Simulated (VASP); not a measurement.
# TePt (zincblende type) (F-43m) in VASP: single point with PBE

Aim: the single point of TePt (zincblende type) with PBE.

Program: VASP 6.6.1. These are calculated values, not measurements. Logs are shortened: lines on timing, memory, paths and dates and some standing lists are left out, and cuts for length are marked.

## Step 1: The cell of the first run

It takes space group F-43m (No. 216, cubic). Conventional cell: a = 6.150 Å, b = 6.150 Å, c = 6.150 Å, α = 90.00°, β = 90.00°, γ = 90.00°. Within 3.5 Å of Pt (site symmetry -43m) lie 4 Te at 2.66 Å. Te (site symmetry -43m) has 4 Pt at 2.66 Å within 3.5 Å.

## Step 2: Single point, PBE (29.07 Å³/atom)

INCAR

```
SYSTEM = TePt
ALGO = Normal
EDIFF = 1E-6
ENCUT = 500
GGA = PE
GGA_COMPAT = .False.
ISIF = 2
ISMEAR = -1
LASPH = .True.
LCHARG = .False.
LREAL = .False.
LWAVE = .False.
NBANDS = 15
NELM = 120
PREC = Accurate
SIGMA = 0.05
```

KPOINTS

```
k-points
0
Gamma
  9 9 9
  0 0 0
```

POSCAR

```
TePt
1.0
    0.0000000000      3.0747733184      3.0747733184
    3.0747733184      0.0000000000      3.0747733184
    3.0747733184      3.0747733184      0.0000000000
Pt Te
1 1
Direct
    0.0000000000      0.0000000000      0.0000000000
    0.2500000000      0.2500000000      0.2500000000
```

Potentials or basis: VASP PAW PBE potentials, release 64 (Pt, Te).

Command:

```
> cat potpaw_PBE.64/Pt/POTCAR potpaw_PBE.64/Te/POTCAR > POTCAR
> mpirun -np 1 vasp_std > vasp.out
```

OUTCAR:

```text
SYSTEM = TePt
   EDIFF = 1E-6
   ENCUT = 500
   GGA = PE
   ISIF = 2
   ISMEAR = -1
   LASPH = .True.
   LREAL = .False.
   NELM = 120
   PREC = Accurate

 ion  position               nearest neighbor table
   1  0.000  0.000  0.000-   2 2.66   2 2.66   2 2.66   2 2.66
   2  0.250  0.250  0.250-   1 2.66   1 2.66   1 2.66   1 2.66

  LATTYP: Found a face centered cubic cell.
 ALAT       =     6.1495466368

  Lattice vectors:

 A1 = (   0.0000000000,   3.0747733184,   3.0747733184)
 A2 = (   3.0747733184,   0.0000000000,   3.0747733184)
 A3 = (   3.0747733184,   3.0747733184,   0.0000000000)

Analysis of symmetry for initial positions (statically):
=====================================================================
 Subroutine PRICEL returns:
 Original cell was already a primitive cell.

 Routine SETGRP: Setting up the symmetry group for a
 face centered cubic supercell.

 Subroutine GETGRP returns: Found 24 space group operations
 (whereof 24 operations were pure point group operations)
 out of a pool of 48 trial point group operations.

The static configuration has the point symmetry T_d .

Analysis of symmetry for dynamics (positions and initial velocities):
=====================================================================
 Subroutine PRICEL returns:
 Original cell was already a primitive cell.

 Routine SETGRP: Setting up the symmetry group for a
 face centered cubic supercell.

 Subroutine GETGRP returns: Found 24 space group operations
 (whereof 24 operations were pure point group operations)
 out of a pool of 48 trial point group operations.

The dynamic configuration has the point symmetry T_d .

 Subroutine INISYM returns: Found 24 space group operations
 (whereof 24 operations are pure point group operations),
 and found     1 'primitive' translations

----------------------------------------------------------------------------------------

                                     Primitive cell

  volume of cell :      58.1392

  direct lattice vectors                    reciprocal lattice vectors
     0.000000000  3.074773318  3.074773318    -0.162613614  0.162613614  0.162613614
     3.074773318  0.000000000  3.074773318     0.162613614 -0.162613614  0.162613614
     3.074773318  3.074773318  0.000000000     0.162613614  0.162613614 -0.162613614

  length of vectors
     4.348386128  4.348386128  4.348386128     0.281655041  0.281655041  0.281655041

  position of ions in fractional coordinates (direct lattice)
     0.000000000  0.000000000  0.000000000
     0.250000000  0.250000000  0.250000000

  ion indices of the primitive-cell ions
   primitive index   ion index
[... 80 lines left out ...]
   ISIF   =      2    stress and relaxation
   ISYM   =      2    0-nonsym 1-usesym 2-fastsym
   POTIM  = 0.5000    time-step for ionic-motion
   TEBEG  =    0.0;   TEEND  =   0.0 temperature during run
   PSTRESS=    0.0 pullay stress
   NELECT =      16.0000    total number of electrons
   NUPDOWN=      -1.0000    fix difference up-down
   EMIN   =  10.00;   EMAX   =-10.00  energy-range for DOS
   EFERMI =   0.00;   METHOD = LEGACY
   ISMEAR =    -1;   SIGMA  =   0.05  broadening in eV -4-tet -1-fermi 0-gaus
   EFERMI_NEDOS =   21; number of points for ismear=-14 and -15
   IALGO  =     38    algorithm
   IMIX   =      4    mixing-type and parameters
     AMIX     =   0.40;   BMIX     =  1.00
     AMIX_MAG =   1.60;   BMIX_MAG =  1.00
  volume/ion in A,a.u.               =      29.07       196.17
  Fermi-wavevector in a.u.,A,eV,Ry     =   1.064858  2.012290 15.427955  1.133923
  Thomas-Fermi vector in A             =   2.200390
   LORBIT       =      0    0 simple, 1 ext, 2 COOP (PROOUT), +10 PAW based schemes
   GGA     = PE    functional components
   LHFCALC =     F    Hartree Fock is set to
   AEXX    =    0.0000 exact exchange contribution
   IVDW    =     0    specifies the selected vdW correction
   LEPSILON=     F    determine dielectric tensor
   LRPA    =     F    only Hartree local field effects (RPA)
 non-spin polarized calculation
  energy-cutoff  :      500.00
  volume of cell :       58.14
 maximum number of plane-waves:      1486
   NGX = 15   NGY = 15   NGZ = 15

 number of electron      15.9999999 magnetization

 Free energy of the ion-electron system (eV)
  ---------------------------------------------------
  ext. energy  EPLUGINS =         0.00000000
  ---------------------------------------------------
  free energy    TOTEN  =        -9.41036246 eV

  energy without entropy =       -9.39675736  energy(sigma->0) =       -9.40355991

 E-fermi :   5.4278     XC(G=0):  -9.4955

 val. band max:        5.4147716378   @ k =   0.4444   0.3333   0.1111
 cond. band min:       5.4386062115   @ k =   0.2222   0.1111   0.0000
 fundamental gap:      0.0238345737
 Fermi energy:         5.4278230801

 k-point     1 :       0.0000    0.0000    0.0000
  band No.  band energies     occupation
      1      -7.0401      2.00000
      2       0.8704      2.00000
      3       0.8704      2.00000
      4       0.8704      2.00000
      5       2.8359      2.00000
      6       2.8359      2.00000
      7       6.8988      0.00000
      8       7.7257      0.00000
      9       7.7257      0.00000
     10       7.7257      0.00000
     11      10.9982      0.00000
     12      10.9982      0.00000
     13      10.9982      0.00000
     14      13.6507      0.00000
[... 401 lines left out ...]
      2      -0.2021      2.00000
      3       1.6837      2.00000
      4       1.6837      2.00000
      5       2.7548      2.00000
      6       3.0474      2.00000
      7       3.3371      2.00000
      8       4.3771      2.00000
      9       4.3771      2.00000
     10       9.3523      0.00000
     11       9.6295      0.00000
     12      15.0237      0.00000
     13      15.9437      0.00000
     14      15.9437      0.00000
     15      16.2692      0.00000

 [... further k-points ...]
[... 5 lines left out ...]
  --------------------------------------------------------------------------------------
  -------------------------------------------------------------------------------------
  Total       -1.5909454     -1.5909454     -1.5909454      0.0000000      0.0000000     -0.0000000
  in kB      -43.8426264    -43.8426264    -43.8426264      0.0000000      0.0000000     -0.0000000
  external PRESSURE =     -43.8426264 kB  Pullay stress =       0.0000000 kB

 VOLUME and BASIS-vectors are now :
 -----------------------------------------------------------------------------
  energy-cutoff  :      500.00
  volume of cell :       58.14
      direct lattice vectors                 reciprocal lattice vectors
     0.000000000  3.074773318  3.074773318    -0.162613614  0.162613614  0.162613614
     3.074773318  0.000000000  3.074773318     0.162613614 -0.162613614  0.162613614
     3.074773318  3.074773318  0.000000000     0.162613614  0.162613614 -0.162613614

 POSITION                                       TOTAL-FORCE (eV/Angst)
 -----------------------------------------------------------------------------------
      0.00000      0.00000      0.00000        -0.000000     -0.000000     -0.000000
      1.53739      1.53739      1.53739         0.000000      0.000000      0.000000
 -----------------------------------------------------------------------------------
    total drift:                               -0.000000     -0.000000     -0.000000

  FREE ENERGIE OF THE ION-ELECTRON SYSTEM (eV)
  ---------------------------------------------------
  free  energy   TOTEN  =        -9.4103624579 eV

  energy  without entropy=       -9.3967573598  energy(sigma->0) =       -9.40355991
```

OSZICAR:

```text
N       E                     dE             d eps       ncg     rms          rms(c)
DAV:   1     0.684180562385E+02    0.68418E+02   -0.63703E+03  1050   0.863E+02
DAV:   2    -0.719948665829E+01   -0.75618E+02   -0.68258E+02  1246   0.171E+02
DAV:   3    -0.955346781684E+01   -0.23540E+01   -0.23388E+01  1309   0.309E+01
DAV:   4    -0.958365800104E+01   -0.30190E-01   -0.30188E-01  1514   0.363E+00
DAV:   5    -0.958378106583E+01   -0.12306E-03   -0.12306E-03  1393   0.186E-01    0.809E+00
DAV:   6    -0.944892984999E+01    0.13485E+00   -0.49645E-01  1155   0.588E+00    0.494E+00
DAV:   7    -0.941849926005E+01    0.30431E-01   -0.61947E-02  1141   0.203E+00    0.246E+00
DAV:   8    -0.941052708111E+01    0.79722E-02   -0.30811E-02  1295   0.139E+00    0.500E-01
DAV:   9    -0.941043606132E+01    0.91020E-04   -0.60825E-04  1352   0.164E-01    0.401E-01
DAV:  10    -0.941035340022E+01    0.82661E-04   -0.51776E-04  1204   0.138E-01    0.432E-02
DAV:  11    -0.941035511010E+01   -0.17099E-05   -0.37673E-05  1379   0.369E-02    0.226E-02
DAV:  12    -0.941036105271E+01   -0.59426E-05   -0.38931E-06  1141   0.121E-02    0.831E-03
DAV:  13    -0.941036254097E+01   -0.14883E-05   -0.17840E-06  1180   0.878E-03    0.532E-03
DAV:  14    -0.941036245795E+01    0.83025E-07   -0.76293E-08   770   0.206E-03
   1 F= -.94103625E+01 E0= -.94035599E+01  d E =-.136051E-01
```

Run time: 14 s. Hardware: 1 thread of Intel Xeon 8481C, shared host; peak memory 0.19 GiB.

Results:

- Free energy: -9.4104 eV
- Pressure: -4.4 GPa
- Band gap on the k mesh: zero (bands 8 and 9 overlap by 3.35 eV)

Levels at points of the mesh, in eV from the Fermi level:
```tsv
k point	band 4	band 5	band 6	band 7	band 8	band 9	band 10	band 11	band 12	band 13
(0.00, 0.00, 0.00)	-4.56	-2.59	-2.59	1.47	2.30	2.30	2.30	5.57	5.57	5.57
```

Caveat: the cell stands under tension; spin-orbit coupling is left out, which moves the levels of the heavy elements.

The gap in the log of VASP goes by the Fermi energy; the results here count the filled bands.